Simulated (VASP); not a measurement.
# GaN (F-43m) in VASP: a series of runs, part 2 of 2

VASP 6.6.1. Earlier steps stand in the parts before.

## (3) Single point, LDA (10.83 Å³/atom)

This run uses another cell than the first one, of 10.83 Å³/atom.

File INCAR:

```
SYSTEM = GaN
PREC = Accurate
ENCUT = 520
EDIFF = 1E-6
ISMEAR = 0
SIGMA = 0.01
LREAL = .FALSE.
LASPH = .TRUE.
NELM = 60
ALGO = Normal
ISIF = 2
LWAVE = .FALSE.
LCHARG = .TRUE.
LELF = .TRUE.
LVHAR = .TRUE.
NBANDS = 16
```

File KPOINTS:

```
Automatic mesh
0
G
  10 10 10
  0 0 0
```

File POSCAR:

```
GaN
1.0
    0.0000000000      2.2127493705      2.2127493705
    2.2127493705      0.0000000000      2.2127493705
    2.2127493705      2.2127493705      0.0000000000
Ga N
1 1
Direct
    0.0000000000      0.0000000000      0.0000000000
    0.7500000000      0.7500000000      0.7500000000
```

Potentials or basis: VASP PAW LDA potentials, release 64 (Ga_d, N).

The run is started by

```console
$ cat potpaw_LDA.64/Ga_d/POTCAR potpaw_LDA.64/N/POTCAR > POTCAR
$ mpirun -np 1 vasp_std > vasp.out
```

OUTCAR:

```text
SYSTEM = GaN
   PREC = Accurate
   ENCUT = 520
   EDIFF = 1E-6
   ISMEAR = 0
   LREAL = .FALSE.
   LASPH = .TRUE.
   NELM = 60
   ISIF = 2

 ion  position               nearest neighbor table
   1  0.000  0.000  0.000-   2 1.92   2 1.92   2 1.92   2 1.92
   2  0.750  0.750  0.750-   1 1.92   1 1.92   1 1.92   1 1.92

  LATTYP: Found a face centered cubic cell.
 ALAT       =     4.4254987410

  Lattice vectors:

 A1 = (   0.0000000000,   2.2127493705,   2.2127493705)
 A2 = (   2.2127493705,   0.0000000000,   2.2127493705)
 A3 = (   2.2127493705,   2.2127493705,   0.0000000000)

Analysis of symmetry for initial positions (statically):
=====================================================================
 Subroutine PRICEL returns:
 Original cell was already a primitive cell.

 Routine SETGRP: Setting up the symmetry group for a
 face centered cubic supercell.

 Subroutine GETGRP returns: Found 24 space group operations
 (whereof 24 operations were pure point group operations)
 out of a pool of 48 trial point group operations.

The static configuration has the point symmetry T_d .

Analysis of symmetry for dynamics (positions and initial velocities):
=====================================================================
 Subroutine PRICEL returns:
 Original cell was already a primitive cell.

 Routine SETGRP: Setting up the symmetry group for a
 face centered cubic supercell.

 Subroutine GETGRP returns: Found 24 space group operations
 (whereof 24 operations were pure point group operations)
 out of a pool of 48 trial point group operations.

The dynamic configuration has the point symmetry T_d .

 Subroutine INISYM returns: Found 24 space group operations
 (whereof 24 operations are pure point group operations),
 and found     1 'primitive' translations

----------------------------------------------------------------------------------------

                                     Primitive cell

  volume of cell :      21.6684

[... 109 lines left out ...]
  volume/ion in A,a.u.               =      10.83        73.11
  Fermi-wavevector in a.u.,A,eV,Ry     =   1.538946  2.908187 32.223432  2.368355
  Thomas-Fermi vector in A             =   2.645243
   LORBIT       =      0    0 simple, 1 ext, 2 COOP (PROOUT), +10 PAW based schemes
   GGA     = CA    functional components
   LHFCALC =     F    Hartree Fock is set to
   AEXX    =    0.0000 exact exchange contribution
   IVDW    =     0    specifies the selected vdW correction
   LEPSILON=     F    determine dielectric tensor
   LRPA    =     F    only Hartree local field effects (RPA)
 non-spin polarized calculation
 Gauss-broadening in eV      SIGMA  =   0.01
  energy-cutoff  :      520.00
  volume of cell :       21.67
 maximum number of plane-waves:       596
   NGX = 11   NGY = 11   NGZ = 11

 number of electron      18.0000011 magnetization

 Free energy of the ion-electron system (eV)
  ---------------------------------------------------
  ext. energy  EPLUGINS =         0.00000000
  ---------------------------------------------------
  free energy    TOTEN  =       -13.93453344 eV

  energy without entropy =      -13.93453344  energy(sigma->0) =      -13.93453344

 E-fermi :   5.8211     XC(G=0): -12.4133

 val. band max:        5.6537261390   @ k =   0.0000   0.0000   0.0000
 cond. band min:       7.7570745993   @ k =   0.0000   0.0000   0.0000
 fundamental gap:      2.1033484603
 Fermi energy:         5.8210746183

 k-point     1 :       0.0000    0.0000    0.0000
  band No.  band energies     occupation
      1     -10.6384      2.00000
      2      -7.9639      2.00000
      3      -7.9639      2.00000
      4      -7.9639      2.00000
      5      -7.5868      2.00000
      6      -7.5868      2.00000
[... 433 lines left out ...]
      3      -7.7019      2.00000
      4      -7.7002      2.00000
      5      -7.5161      2.00000
      6      -6.6240      2.00000
[... 8 lines left out ...]
     15      28.5784      0.00000
     16      28.7244      0.00000

 [... further k-points ...]

------------------------ aborting loop because EDIFF is reached ----------------------------------------

  FORCE on cell =-STRESS in cart. coord.  units (eV):
  Direction    XX          YY          ZZ          XY          YZ          ZX
  --------------------------------------------------------------------------------------
  -------------------------------------------------------------------------------------
  Total        0.7410829      0.7410829      0.7410829      0.0000000     -0.0000000     -0.0000000
  in kB       54.7962342     54.7962342     54.7962342      0.0000000     -0.0000000     -0.0000000
  external PRESSURE =      54.7962342 kB  Pullay stress =       0.0000000 kB

 VOLUME and BASIS-vectors are now :
 -----------------------------------------------------------------------------
  energy-cutoff  :      520.00
  volume of cell :       21.67
      direct lattice vectors                 reciprocal lattice vectors
     0.000000000  2.212749371  2.212749371    -0.225963232  0.225963232  0.225963232
     2.212749371  0.000000000  2.212749371     0.225963232 -0.225963232  0.225963232
     2.212749371  2.212749371  0.000000000     0.225963232  0.225963232 -0.225963232

 POSITION                                       TOTAL-FORCE (eV/Angst)
 -----------------------------------------------------------------------------------
      0.00000      0.00000      0.00000        -0.000000      0.000000      0.000000
      3.31912      3.31912      3.31912         0.000000     -0.000000     -0.000000
 -----------------------------------------------------------------------------------
    total drift:                               -0.000002     -0.000002     -0.000002

  FREE ENERGIE OF THE ION-ELECTRON SYSTEM (eV)
  ---------------------------------------------------
  free  energy   TOTEN  =       -13.9345334377 eV

  energy  without entropy=      -13.9345334377  energy(sigma->0) =      -13.93453344
```

OSZICAR:

```text
N       E                     dE             d eps       ncg     rms          rms(c)
DAV:   1     0.772554490675E+02    0.77255E+02   -0.94280E+03  1712   0.204E+03
DAV:   2    -0.110518276297E+02   -0.88307E+02   -0.83311E+02  1728   0.322E+02
DAV:   3    -0.160055513615E+02   -0.49537E+01   -0.49383E+01  1768   0.651E+01
DAV:   4    -0.160553010957E+02   -0.49750E-01   -0.49739E-01  1904   0.679E+00
DAV:   5    -0.160559176549E+02   -0.61656E-03   -0.61656E-03  1752   0.707E-01    0.770E+00
DAV:   6    -0.139905926402E+02    0.20653E+01   -0.49336E+00  2256   0.420E+01    0.268E+00
DAV:   7    -0.139628846955E+02    0.27708E-01   -0.26101E-01  1704   0.589E+00    0.170E+00
DAV:   8    -0.139375202290E+02    0.25364E-01   -0.62843E-02  1784   0.275E+00    0.665E-01
DAV:   9    -0.139345899515E+02    0.29303E-02   -0.11420E-02  2080   0.237E+00    0.179E-01
DAV:  10    -0.139346032356E+02   -0.13284E-04   -0.15387E-03  1872   0.561E-01    0.705E-02
DAV:  11    -0.139345315465E+02    0.71689E-04   -0.21256E-04  2272   0.243E-01    0.483E-03
DAV:  12    -0.139345334781E+02   -0.19316E-05   -0.18296E-05  1712   0.381E-02    0.711E-03
DAV:  13    -0.139345334377E+02    0.40449E-07   -0.24185E-07  1048   0.122E-02
   1 F= -.13934533E+02 E0= -.13934533E+02  d E =-.399605-126
```

Wall time 11 s (1 thread of Intel Xeon Platinum 8259CL at 2.50GHz (Skylake/Cascade Lake), shared host); peak memory 0.13 GiB.

What came out:

- Free energy: -13.9345 eV
- Pressure: 5.5 GPa
- Band gap on the k mesh: 2.10 eV

Caveat: the cell stands under pressure.
